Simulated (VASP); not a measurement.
WSe2, 9 atoms in the cell. The cell holds a slab with vacuum, 9 atoms: a = 5.629 Å, b = 5.629 Å, c = 32.682 Å, α = 90.00°, β = 90.00°, γ = 120.00°. 

| Item | Value |
| --- | --- |
| Program | VASP 6.6.1 |
| Task | single point |
| Functional | PBEsol |
| Dispersion | D4 |
| Potentials or basis | VASP PAW PBE potentials, release 64 (Se, W_sv) |
| Cutoff | 400 eV |
| k mesh | 9 × 9 × 1 |
| Occupations | gaussian, width 0.04 eV |
| Spin | no spin polarisation |
| Dipole correction | yes |
| Further INCAR settings | ALGO = Normal; EDIFF = 1e-06; NBANDS = 49; NELMDL = -8 |

Potentials or basis: VASP PAW PBE potentials, release 64 (Se, W_sv).

Launch:

```console
$ cat potpaw_PBE.64/Se/POTCAR potpaw_PBE.64/W_sv/POTCAR > POTCAR
$ mpirun -np 1 vasp_std > vasp.out
```

Hardware: 1 thread of Intel Xeon 8259CL, with other jobs on the host.

Task: Estimate the wall time of this run.

Result: Wall time 35 min on 1 thread of Intel Xeon 8259CL (shared host), peak memory 0.94 GiB. Counts: scf iterations 27, k points 15.
